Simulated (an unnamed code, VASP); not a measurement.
**SrTe: VASP beside the unnamed code**

```xyz
2
Lattice="0.0000 3.2635 3.2635 3.2635 0.0000 3.2635 3.2635 3.2635 0.0000" Properties=species:S:1:pos:R:3 pbc="T T T"
Sr    0.0000    0.0000    0.0000
Te    3.2635    3.2635    3.2635
```

Alike in both runs: functional LDA; k mesh 8 × 8 × 8; occupations gaussian, width 0.02 eV; no spin polarisation.

The unnamed code relaxed the structure, and its values are those at the end. VASP's run is a single point on that final structure, the one shown.

|  | VASP | unnamed code |
| --- | --- | --- |
| version | VASP 6.6.1 | unnamed code |
| potentials or method | VASP PAW LDA potentials, release 64 (Sr_sv, Te), cutoff 500 eV | scalar-relativistic, plane waves, PAW |
| valence electrons in the cell | 16 | 26 |

VASP gave:

| Property | Result |
| --- | --- |
| gap on the k mesh at the Fermi level (eV) | 1.40 |
| least direct gap on the mesh (eV) | 2.19 |
| pressure (GPa) | 0.2 |

**Question.** Estimate the unnamed code's values.

**Answer.** gap on the k mesh at the Fermi level (eV): 1.44; least direct gap on the mesh (eV): 2.22; pressure (GPa): 0.0.

LDA's correlation is that of Perdew and Zunger in VASP and of Perdew and Wang (1992) in the unnamed code. VASP's potentials hold 16 valence electrons a cell and the unnamed code's 26, so a difference there can come from the potentials and not from the codes.

Spin-orbit coupling is off throughout.

Run times:

- unnamed code: 1.6 s of wall time on 4 threads of an Intel Xeon 6975P-C (Granite Rapids), started by `dft run input.yaml --threads 4 --pin off --max-ram 12288MiB --backend cpu --events-out ev --progress --plain --runs-dir out`.

Each run was timed once on a host shared with other jobs, which can slow it. The unnamed code's time covers its whole relaxation, of 4 steps. The unnamed code was a development build.
